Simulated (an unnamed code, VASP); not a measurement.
**Ga4AsP3 in VASP and in the unnamed code**

```
CELL_PARAMETERS angstrom
3.93467 0.00000 0.00000
0.00000 3.93467 0.00000
0.00000 0.00000 11.12960
ATOMIC_POSITIONS crystal
Ga 0.50000 0.00000 0.86796
Ga 0.00000 0.50000 0.62257
Ga 0.50000 0.00000 0.37743
Ga 0.00000 0.50000 0.13204
P 0.00000 0.00000 0.50000
P 0.50000 0.50000 0.25466
P 0.50000 0.50000 0.74534
As 0.00000 0.00000 0.00000
```

Alike in both runs: functional PBE; k mesh 8 × 8 × 4; occupations gaussian, width 0.02 eV; no spin polarisation.

The unnamed code relaxed the structure, and its values are those at the end. VASP's run is a single point on that final structure, the one shown.

```csv
,VASP,unnamed code
version,VASP 6.6.1,unnamed code
potentials or method,"VASP PAW PBE potentials, release 64 (Ga_d, P, As)","scalar-relativistic, plane waves, PAW"
plane-wave cutoff (eV),520,420
valence electrons in the cell,72,82
```

|  | VASP | unnamed code | unnamed code less VASP |
| --- | --- | --- | --- |
| gap on the k mesh at the Fermi level (eV) | 1.16 | 1.16 | +0.002 |
| least direct gap on the mesh (eV) | 1.16 | 1.16 | +0.002 |
| pressure (GPa) | 0.0 | 0.0 | -0.04 |
| rms of the force components (eV/Å) | 0.005 | 0.000 | -0.0045 |

VASP's potentials hold 72 valence electrons a cell and the unnamed code's 82, so a difference there can come from the potentials and not from the codes.

Time and hardware:

|  | VASP | unnamed code |
| --- | --- | --- |
| wall time | not given | 23 s |
| run on | 1 core | 4 threads |
| processor | Intel Xeon Platinum 8559C (Emerald Rapids) | Arm Neoverse V2 |
| launch command | `mpirun -np 1 vasp_std > vasp.out` | `dft run input.yaml --threads 4 --pin off --max-ram 8192MiB --backend cpu --events-out ev --progress --plain --runs-dir out` |

Each time is that of a single run on a shared host, so it is rough. The unnamed code's time covers its whole relaxation, of 2 steps. The unnamed code was a development build.
